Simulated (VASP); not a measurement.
Write the native input for VASP 6.6.1 that does the following.

* Task: single point
* Functional: PBE
* Potentials or basis: VASP PAW PBE potentials, release 64 (Co, Si)
* Cutoff: 520 eV
* k mesh: 12 × 12 × 12
* Occupations: gaussian, width 0.15 eV
* Spin: no spin polarisation
* Dipole correction: no
* Further INCAR settings: ALGO = Normal; EDIFF = 1e-07; NBANDS = 16

The structure of CoSi2 lies in POSCAR:

```
CoSi2
1.0
    0.0000000000      2.6801763726      2.6801763726
    2.6801763726      0.0000000000      2.6801763726
    2.6801763726      2.6801763726      0.0000000000
Co Si
1 2
Direct
   -0.0051919909      0.0051919909     -0.0051919909
    0.2630961531      0.2369038469      0.2477986523
    0.7477986523      0.7522013477      0.7630961531
```

This cell differs from its parent crystal: atoms displaced along a vibrational mode.

One way to write it, as run:

INCAR

```
PREC = Accurate
ENCUT = 520
EDIFF = 1E-7
ISMEAR = 0
SIGMA = 0.15
LREAL = F
LASPH = T
NELM = 80
ALGO = Normal
ISIF = 2
LWAVE = F
LCHARG = T
GGA = PE
LELF = T
LVHAR = T
NBANDS = 16
```

KPOINTS

```
regular mesh
0
Gamma
  12 12 12
```

Potentials or basis: VASP PAW PBE potentials, release 64 (Co, Si).

Run with:

```bash
$ cat potpaw_PBE.64/Co/POTCAR potpaw_PBE.64/Si/POTCAR > POTCAR
$ mpirun -np 1 vasp_std > vasp.out
```

Results of the run:

```json
{
  "Pressure": "0.3 GPa",
  "Largest force": "0.672 eV/Å",
  "Band gap on the k mesh": "zero (an odd number of electrons rules out a gap without spin polarisation)"
}
```

Caveat: the cell differs from its parent crystal (atoms displaced along a vibrational mode); the run has no spin polarisation.

It took 4.4 min on 1 thread of Intel(R) Xeon(R) Platinum 8488C (Sapphire Rapids), on a shared host, peak memory 0.38 GiB.
